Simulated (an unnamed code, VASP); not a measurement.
## Two plane-wave programs on Re2Sb

The input INCAR:

```
SYSTEM = Re2Sb
PREC = Accurate
ENCUT = 600
EDIFF = 1E-7
ISMEAR = 0
SIGMA = 0.1
LREAL = .False.
LASPH = .True.
NELM = 100
ALGO = Normal
ISIF = 3
LWAVE = .False.
LCHARG = .False.
GGA = PE
IBRION = 2
NSW = 90
EDIFFG = -0.04
```

Contents of KPOINTS:

```
Automatic mesh
0
Gamma
  6 2 4
  0 0 0
```

File POSCAR:

```
Re2Sb
1.0
    2.9804257484      0.0000000000      0.0000000000
    0.0000000000      7.6730457246      0.0000000000
    0.0000000000      0.0000000000      4.4548645458
Re Sb
4 2
Direct
    0.3088269759      0.8383914746      0.5000000000
    0.8088269759      0.6616085254      0.0000000000
    0.6911730241      0.1616085254      0.5000000000
    0.1911730241      0.3383914746      0.0000000000
    0.5000000000      0.5000000000      0.5000000000
    0.0000000000      0.0000000000      0.0000000000
```

Input for the unnamed code:

```yaml
crystal:
  lattice:
    - [2.9804257484, 0.0, 0.0]
    - [0.0, 7.6730457246, 0.0]
    - [0.0, 0.0, 4.4548645458]
  atoms:
    - { symbol: Re, position: [0.3088269759, 0.8383914746, 0.5] }
    - { symbol: Re, position: [0.8088269759, 0.6616085254, 0.0] }
    - { symbol: Re, position: [0.6911730241, 0.1616085254, 0.5] }
    - { symbol: Re, position: [0.1911730241, 0.3383914746, 0.0] }
    - { symbol: Sb, position: [0.5, 0.5, 0.5] }
    - { symbol: Sb, position: [0.0, 0.0, 0.0] }
basis:
  ecutwfc: 420
kpoints:
  mp_grid: { grid: [6, 2, 4] }
hamiltonian:
  xc: pbe
scf:
  occupations: { method: gaussian, width: 0.1 }
  lower_state_search: "off"
output:
  forces: true
  stress: true
  eigenvalues: true
relax:
  adjacent_minimum: "off"
  f_tol: 0.04
  max_steps: 70
  cell: { stress_tol: 0.4 }
```

Alike in both runs: task relaxation of cell and atoms; functional PBE; k mesh 6 × 2 × 4; occupations gaussian, width 0.1 eV; no spin polarisation.

|  | VASP | unnamed code |
| --- | --- | --- |
| version | VASP 6.6.1 | unnamed code |
| potentials or method | VASP PAW PBE potentials, release 64 (Re, Sb) | scalar-relativistic, plane waves, PAW |
| plane-wave cutoff (eV) | 600 | 420 |
| valence electrons in the cell | 38 | 90 |

VASP gave:

| Item | Value |
| --- | --- |
| gap on the k mesh at the Fermi level, each at its own relaxed structure (eV) | none |
| relaxed volume (Å³/atom) | 16.91 |
| relaxed length of the cell vector where the two differ most in proportion (Å) | 2.953 |

Problem. Which values does the unnamed code return?

Solution. gap on the k mesh at the Fermi level, each at its own relaxed structure (eV): none; relaxed volume (Å³/atom): 16.91; relaxed length of the cell vector where the two differ most in proportion (Å): 2.950.

A gap of «none» marks a metal or a gap that the smearing closes. VASP's potentials hold 38 valence electrons a cell and the unnamed code's 90, so a difference there can come from the potentials and not from the codes.

The k mesh is coarse, so the values compare programs but aren't converged. Spin-orbit coupling is off throughout.

How long it took:

- unnamed code: 66 s of wall time on 1 thread of an Arm Neoverse N1, started by `dft run input.yaml --threads 1 --pin off --max-ram 2560MiB --backend cpu --events-out ev --progress --plain --runs-dir out`.

Each run was timed once on a host shared with other jobs, which can slow it. The unnamed code's time covers its whole relaxation, of 5 steps. The unnamed code was a development build.
